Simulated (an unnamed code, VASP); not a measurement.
One calculation of C2N3, two programs

INCAR

```
ALGO = Normal
EDIFF = 1E-6
EDIFFG = -0.01
ENCUT = 600
GGA = PE
IBRION = 2
ISIF = 3
ISMEAR = 0
LASPH = T
LCHARG = F
LREAL = F
LWAVE = F
NELM = 80
NSW = 100
PREC = Accurate
SIGMA = 0.02
```

File KPOINTS:

```
k-points
0
Gamma
  6 6 4
```

File POSCAR:

```
C2N3
1.0
    6.0445812897      0.0000000000      0.0000000000
   -3.0222906449      5.2347609522      0.0000000000
    0.0000000000      0.0000000000      7.0334493248
C N
4 6
Direct
    0.3333333333      0.6666666667      0.0975774603
    0.3333333333      0.6666666667      0.9024225397
    0.6666666667      0.3333333333      0.0975774603
    0.6666666667      0.3333333333      0.9024225397
    0.0000000000      0.0000000000      0.5782806125
    0.0000000000      0.0000000000      0.4217193875
    0.3333333333      0.6666666667      0.2634421480
    0.3333333333      0.6666666667      0.7365578520
    0.6666666667      0.3333333333      0.2634421480
    0.6666666667      0.3333333333      0.7365578520
```

Input for the unnamed code:

```yaml
crystal:
  lattice:
    - [6.0445812897, 0.0, 0.0]
    - [-3.0222906449, 5.2347609522, 0.0]
    - [0.0, 0.0, 7.0334493248]
  atoms:
    - { symbol: C, position: [0.3333333333, 0.6666666667, 0.0975774603] }
    - { symbol: C, position: [0.3333333333, 0.6666666667, 0.9024225397] }
    - { symbol: C, position: [0.6666666667, 0.3333333333, 0.0975774603] }
    - { symbol: C, position: [0.6666666667, 0.3333333333, 0.9024225397] }
    - { symbol: "N", position: [0.0, 0.0, 0.5782806125] }
    - { symbol: "N", position: [0.0, 0.0, 0.4217193875] }
    - { symbol: "N", position: [0.3333333333, 0.6666666667, 0.263442148] }
    - { symbol: "N", position: [0.3333333333, 0.6666666667, 0.736557852] }
    - { symbol: "N", position: [0.6666666667, 0.3333333333, 0.263442148] }
    - { symbol: "N", position: [0.6666666667, 0.3333333333, 0.736557852] }
basis:
  ecutwfc: 420
kpoints:
  mp_grid: { grid: [6, 6, 4] }
hamiltonian:
  xc: pbe
scf:
  occupations: { method: gaussian, width: 0.02 }
output:
  forces: true
  stress: true
  eigenvalues: true
  write_density: true
  write_potential: true
  elf: true
  volumetric_format: npy
relax:
  adjacent_minimum: "off"
  f_tol: 0.01
  max_steps: 80
  cell: { stress_tol: 0.05 }
```

Alike in both runs: task relaxation of cell and atoms; functional PBE; k mesh 6 × 6 × 4; occupations gaussian, width 0.02 eV; no spin polarisation.

|  | VASP | unnamed code |
| --- | --- | --- |
| version | VASP 6.6.1 | unnamed code |
| potentials or method | VASP PAW PBE potentials, release 64 (C, N), cutoff 600 eV | scalar-relativistic, plane waves, PAW |
| valence electrons in the cell | 46 | 46 |

|  | VASP | unnamed code | unnamed code less VASP |
| --- | --- | --- | --- |
| gap on the k mesh at the Fermi level, each at its own relaxed structure (eV) | 5.00 | 5.24 | +0.236 |
| relaxed volume (Å³/atom) | 28.65 | 35.19 | +6.546 |
| relaxed length of the cell vector where the two differ most in proportion (Å) | 6.701 | 7.192 | +0.4911 |

One of these differences is far larger than is usual between the two programs; its cause wasn't traced. The unnamed code's warnings: xc potential rough in thin density.

Noted on VASP's run: the standard files for N, O and F lose accuracy on very short bonds; the volume moved by over 15 %.

Cost of the runs:

|  | unnamed code | VASP |
| --- | --- | --- |
| wall time | 8.4 min | not given |
| run on | 1 thread | 1 core |
| processor | AMD EPYC (Zen 3) | Intel Xeon Platinum 8488C (Sapphire Rapids) |
| launch command | `dft run input.yaml --threads 1 --pin off --max-ram 2560MiB --backend cpu --events-out ev --progress --plain --runs-dir out` | `mpirun -np 1 vasp_std > vasp.out` |

Each run was timed once on a shared host, so it is rough. The unnamed code's time covers its whole relaxation, of 31 steps. The unnamed code was a development build. These times show the scale of the cost.
